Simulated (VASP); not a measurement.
# TaSi2 (P6_422) in VASP: a series of runs, part 2 of 2

VASP 6.6.1. Earlier steps stand in the parts before.

### Step 3. Relaxation of cell and atoms, LDA

This run uses another cell than the first one, of 14.43 Å³/atom.

Contents of INCAR:

```
SYSTEM = TaSi2
PREC     = Accurate       ! precision mode
ENCUT    = 500            ! plane-wave cutoff, eV
EDIFF    = 1E-7           ! SCF threshold, eV
ISMEAR   = 0              ! smearing method
SIGMA    = 0.1            ! smearing width, eV
LREAL    = .False.        ! projectors in reciprocal space
LASPH    = .True.         ! aspherical terms in the spheres
NELM     = 120            ! most SCF steps
ALGO     = Normal         ! electronic algorithm
ISIF     = 3              ! what is computed and relaxed
LWAVE    = .False.        ! write WAVECAR
LCHARG   = .False.        ! write CHGCAR
IBRION   = 2              ! ionic algorithm
NSW      = 100            ! ionic steps
EDIFFG   = -0.002         ! ionic threshold
GGA_COMPAT= .False.      
NELMIN   = 4
```

Contents of KPOINTS:

```
regular mesh
0
Gamma
  9 9 6
  0 0 0
```

Contents of POSCAR:

```
TaSi2
1.0
    4.7837907700      0.0000000000      0.0000000000
   -2.3918953900      4.1428843400      0.0000000000
    0.0000000000      0.0000000000      6.5528055600
Ta Si
3 6
Direct
    0.0000000000      0.5000000000      0.3333333300
    0.5000000000      0.5000000000      0.6666666700
    0.5000000000      0.0000000000      0.0000000000
    0.8416096400      0.6832192800      0.0000000000
    0.1583903600      0.8416096400      0.6666666700
    0.6832192800      0.8416096400      0.3333333300
    0.1583903600      0.3167807200      0.0000000000
    0.8416096400      0.1583903600      0.6666666700
    0.3167807200      0.1583903600      0.3333333300
```

Potentials or basis: VASP PAW LDA potentials, release 64 (Ta_pv, Si).

Started as:

```bash
cat potpaw_LDA.64/Ta_pv/POTCAR potpaw_LDA.64/Si/POTCAR > POTCAR
mpirun -np 1 vasp_std > vasp.out
```

OUTCAR:

```text
SYSTEM = TaSi2
   PREC = Accurate
   ENCUT = 500
   EDIFF = 1E-7
   ISMEAR = 0
   LREAL = .False.
   LASPH = .True.
   NELM = 120
   ISIF = 3
   IBRION = 2
   NSW = 100
   EDIFFG = -0.002
   NELMIN = 4

 ion  position               nearest neighbor table
   1  0.000  0.500  0.333-   4 2.60   7 2.60   5 2.60   8 2.60   6 2.73   9 2.73   9 2.73   6 2.73
                             6 2.83   9 2.83   3 3.24   3 3.24   2 3.24   2 3.24
   2  0.500  0.500  0.667-   4 2.60   7 2.60   6 2.60   9 2.60   5 2.73   8 2.73   5 2.73   8 2.73
                             8 2.83   5 2.83   3 3.24   3 3.24   1 3.24   1 3.24
   3  0.500  0.000  0.000-   5 2.60   8 2.60   6 2.60   9 2.60   7 2.73   4 2.73   7 2.73   4 2.73
                             7 2.83   4 2.83   1 3.24   1 3.24   2 3.24   2 3.24
   4  0.842  0.683  0.000-   5 2.55   6 2.55   2 2.60   1 2.60   7 2.62   3 2.73   3 2.73   3 2.83
                             7 2.83   7 2.83
   5  0.158  0.842  0.667-   4 2.55   9 2.55   3 2.60   1 2.60   8 2.62   2 2.73   2 2.73   2 2.83
                             8 2.83   8 2.83
[... 1238 lines left out ...]

 number of electron      56.9999999 magnetization

------------------------ aborting loop because EDIFF is reached ----------------------------------------
[... 81 lines left out ...]
--------------------------------------- Ionic step       10  -------------------------------------------

 number of electron      56.9999999 magnetization

 Free energy of the ion-electron system (eV)
  ---------------------------------------------------
  ext. energy  EPLUGINS =         0.00000000
  ---------------------------------------------------
  free energy    TOTEN  =       -79.34775046 eV

  energy without entropy =      -79.32566477  energy(sigma->0) =      -79.33670762

 E-fermi :   9.6028     XC(G=0): -12.3108

 val. band max:        9.5945799214   @ k =   0.3333   0.1111   0.5000
 cond. band min:       9.6132183961   @ k =   0.3333   0.2222   0.0000
 fundamental gap:      0.0186384747
 Fermi energy:         9.6027718238

 k-point     1 :       0.0000    0.0000    0.0000
  band No.  band energies     occupation
      1     -24.5269      2.00000
      2     -24.5269      2.00000
      3     -24.5199      2.00000
      4     -24.4484      2.00000
      5     -24.4484      2.00000
      6     -24.3437      2.00000
[... 915 lines left out ...]
  FREE ENERGIE OF THE ION-ELECTRON SYSTEM (eV)
  ---------------------------------------------------
  free  energy   TOTEN  =       -79.3477504626 eV

  energy  without entropy=      -79.3256647701  energy(sigma->0) =      -79.33670762

 reached required accuracy - stopping structural energy minimisation
```

OSZICAR:

```text
N       E                     dE             d eps       ncg     rms          rms(c)
DAV:   1     0.376082842374E+03    0.37608E+03   -0.27818E+04  3264   0.153E+03
DAV:   2    -0.608712363684E+02   -0.43695E+03   -0.43034E+03  3754   0.383E+02
DAV:   3    -0.812221977397E+02   -0.20351E+02   -0.20030E+02  4134   0.700E+01
[... 80 lines left out ...]
DAV:   2    -0.793477624448E+02    0.62055E-04   -0.18806E-04  3770   0.884E-02    0.295E-02
DAV:   3    -0.793477517025E+02    0.10742E-04   -0.26938E-05  4324   0.344E-02    0.666E-03
DAV:   4    -0.793477505678E+02    0.11347E-05   -0.48792E-06  3982   0.946E-03    0.247E-03
DAV:   5    -0.793477504733E+02    0.94593E-07   -0.10912E-06  3974   0.584E-03    0.254E-03
DAV:   6    -0.793477504626E+02    0.10610E-07   -0.10032E-07  2198   0.152E-03
  10 F= -.79347750E+02 E0= -.79336708E+02  d E =-.220988E-04
```

Run time: 23 min. Hardware: 1 thread of Oxide Virtual Turin-like, shared host; peak memory 0.27 GiB.

What came out:

```
Free energy                           : -79.3478 eV
Relaxed volume                        : 14.09 Å³/atom
Relaxed cell                          : a = 4.737 Å, b = 4.737 Å, c = 6.524 Å, α = 90.00°, β = 90.00°, γ = 120.00°
Space group after relaxing (to 0.1 Å) : P6_422 (No. 181)
Energy gained by relaxing             : 5.2 meV/atom
Ionic steps                           : 10
Pressure after relaxing               : 0.0 GPa
Band gap on the k mesh                : zero (an odd number of electrons rules out a gap without spin polarisation)
```

Step by step:
| step | energy change (eV) | largest force (eV/Å) | pressure (GPa) | volume (Å³) |
| --- | --- | --- | --- | --- |
| 1 | 0.0000 | 0.0844 | -4.51 | 129.87 |
| 2 | 0.0611 | 0.0395 | 7.92 | 122.37 |
| 3 | -0.0443 | 0.0678 | 0.03 | 126.86 |
| 4 | -0.0443 | 0.0675 | 0.12 | 126.80 |
| 5 | -0.0465 | 0.0414 | 0.07 | 126.75 |
| 6 | -0.0465 | 0.0415 | 0.07 | 126.75 |
| 7 | -0.0469 | 0.0100 | -0.08 | 126.85 |
| 8 | -0.0469 | 0.0044 | -0.10 | 126.87 |
| 9 | -0.0469 | 0.0038 | 0.12 | 126.73 |
| 10 | -0.0469 | 0.0007 | 0.00 | 126.81 |

Final structure:
```
Ta Si
1.0
     4.73750    0.00000    0.00000
    -2.36875    4.10279    0.00000
     0.00000    0.00000    6.52401
Ta Si
3 6
Cartesian
  -1.1844 2.0514 2.1747
  1.1844 2.0514 4.3493
  2.3687 0.0000 0.0000
  2.3687 2.7958 0.0000
  -1.2369 3.4493 4.3493
  1.2369 3.4493 2.1747
  0.0000 1.3070 0.0000
  3.6056 0.6535 4.3493
  1.1319 0.6535 2.1747
```

Caveat: spin-orbit coupling is left out, which moves the levels of the heavy elements; an odd number of electrons without spin polarisation forces a metal; a magnetic or distorted state may lie lower.
